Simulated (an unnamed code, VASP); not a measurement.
InAs: VASP beside the unnamed code

```
In As
1.0
     0.00000    3.05459    3.05459
     3.05459    0.00000    3.05459
     3.05459    3.05459    0.00000
In As
1 1
Direct
  0.00000 0.00000 0.00000
  0.25000 0.25000 0.25000
```

Alike in both runs: task single point; functional PBE-based screened hybrid with a share of 0.15 of exact exchange and HFSCREEN = 0.3; k mesh 4 × 4 × 4; occupations fermi-dirac, width 0.02 eV; no spin polarisation.

|  | VASP | unnamed code |
| --- | --- | --- |
| version | VASP 6.6.1 | unnamed code |
| potentials or method | VASP PAW PBE potentials, release 64 (In_d, As) | plane waves |
| plane-wave cutoff (eV) | 520 | 420 |
| valence electrons in the cell | 18 | 28 |

|  | VASP | unnamed code | unnamed code less VASP |
| --- | --- | --- | --- |
| pressure (GPa) | 1.4 | 1.5 | +0.10 |

VASP's potentials were made for PBE, not for PBE-based screened hybrid. The functional is the same, so the differences come from potentials, cutoffs and numerics. VASP's potentials hold 18 valence electrons a cell and the unnamed code's 28, so a difference there can come from the potentials and not from the codes. The unnamed code's warnings: filled band counts differ across k points, stress exchange threshold loose, stress scf threshold loose.

The k mesh is coarse, so the values compare programs but aren't converged.

Run times:

- unnamed code: 25 s of wall time on 4 threads (processor not recorded), started by `dft run input.yaml --threads 4 --pin off --max-ram 3686MiB --backend cpu --events-out ev --progress --plain --runs-dir out`.

Each run was timed once on a host shared with other jobs, which can slow it. A time includes anything else that the run computed. The unnamed code was a development build. These times show the scale of the cost.
